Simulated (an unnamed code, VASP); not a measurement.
One calculation of In3Se, two programs

File INCAR:

```
SYSTEM = In3Se
PREC = Accurate
ENCUT = 520
EDIFF = 1E-6
ISMEAR = -1
SIGMA = 0.05
LREAL = .FALSE.
LASPH = .TRUE.
NELM = 80
ALGO = Normal
ISIF = 2
LWAVE = .FALSE.
LCHARG = .FALSE.
GGA = PS
NBANDS = 30
```

KPOINTS

```
regular mesh
0
G
  6 6 6
  0 0 0
```

Contents of POSCAR:

```
In3Se
1.0
    4.8037580000      0.0000000000      0.0000000000
    0.0000000000      4.8037580000      0.0000000000
    0.0000000000      0.0000000000      4.8037580000
In Se
3 1
Direct
    0.4874060000      0.5087620000      0.0002680000
    0.5023970000     -0.0064660000      0.4978430000
   -0.0071820000      0.4972850000      0.4988730000
   -0.0012400000      0.0005620000      0.0007860000
```

File input.yaml:

```yaml
crystal:
  lattice:
    - [4.803758, 0.0, 0.0]
    - [0.0, 4.803758, 0.0]
    - [0.0, 0.0, 4.803758]
  atoms:
    - { symbol: In, position: [0.487406, 0.508762, 0.000268] }
    - { symbol: In, position: [0.502397, -0.006466, 0.497843] }
    - { symbol: In, position: [-0.007182, 0.497285, 0.498873] }
    - { symbol: Se, position: [-0.00124, 0.000562, 0.000786] }
hamiltonian:
  xc: pbesol
  pseudopotentials: { kind: paw }
kpoints:
  mp_grid: { grid: [6, 6, 6] }
scf:
  occupations: { method: fermi_dirac, width: 0.05 }
output:
  forces: true
  stress: true
  eigenvalues: true
```

Change from the starting cell: atoms moved at random, drawn with an rms of 0.05 Å.

Alike in both runs: task single point; functional PBEsol; k mesh 6 × 6 × 6; occupations fermi-dirac, width 0.05 eV; no spin polarisation.

|  | VASP | unnamed code |
| --- | --- | --- |
| version | VASP 6.6.1 | unnamed code |
| potentials or method | VASP PAW PBE potentials, release 64 (In_d, Se) | unnamed-code PAW |
| plane-wave cutoff (eV) | 520 | 420 |
| valence electrons in the cell | 45 | 55 |

|  | VASP | unnamed code | unnamed code less VASP |
| --- | --- | --- | --- |
| gap on the k mesh at the Fermi level (eV) | none | none | - |
| pressure (GPa) | -2.9 | -2.9 | +0.02 |
| rms of the force components (eV/Å) | 0.034 | 0.034 | -0.0001 |

VASP's potentials were made for PBE, not for PBEsol. Atom by atom the forces differ by 0.000 eV/Å (rms over components). A gap of «none» marks a metal or a gap that the smearing closes. VASP's potentials hold 45 valence electrons a cell and the unnamed code's 55, so a difference there can come from the potentials and not from the codes.

Cost of the runs:

- unnamed code: 26 s of wall time on 1 thread of an Intel Xeon at 2.3 GHz, started by `dft run input.yaml --threads 1 --pin off --max-ram 3584MiB --backend cpu --events-out ev --progress --plain --runs-dir out`.

Each time is that of a single run on a shared host, so it is rough. A run may also have computed things that aren't shown. The unnamed code was a development build. These times show the scale of the cost.
